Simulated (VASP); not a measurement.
**Br: single point with PBE**

The system is Br.

```
Br
1.0
     3.94503    0.00000    0.00000
    -1.97251    3.41649    0.00000
     0.00000    0.00000    4.27478
Br
2
Direct
  0.33333 0.66667 0.25000
  0.66667 0.33333 0.75000
```

```
Program             : VASP 6.6.1
Task                : single point
Functional          : PBE
Potentials or basis : VASP PAW PBE potentials, release 64 (Br)
Cutoff              : 520 eV
k mesh              : 13 × 13 × 10
Occupations         : methfessel-paxton, width 0.02 eV
Spin                : no spin polarisation
```

```
Pressure               : 0.0 GPa
Band gap on the k mesh : zero (bands 7 and 8 overlap by 1.93 eV)
```

Levels at points of the mesh, in eV from the Fermi level:
```tsv
k point	band 5	band 6	band 7	band 8	band 9	band 10
(0.00, 0.00, 0.00)	-2.07	-0.20	-0.20	0.88	6.29	6.69
(0.00, 0.00, 0.50)	-1.14	-1.14	-1.14	-1.14	8.88	8.88
```

Wall time 24 s on 1 thread of AMD EPYC 9R45 96-Core Processor (Zen 5), on a shared host, peak memory 0.19 GiB.
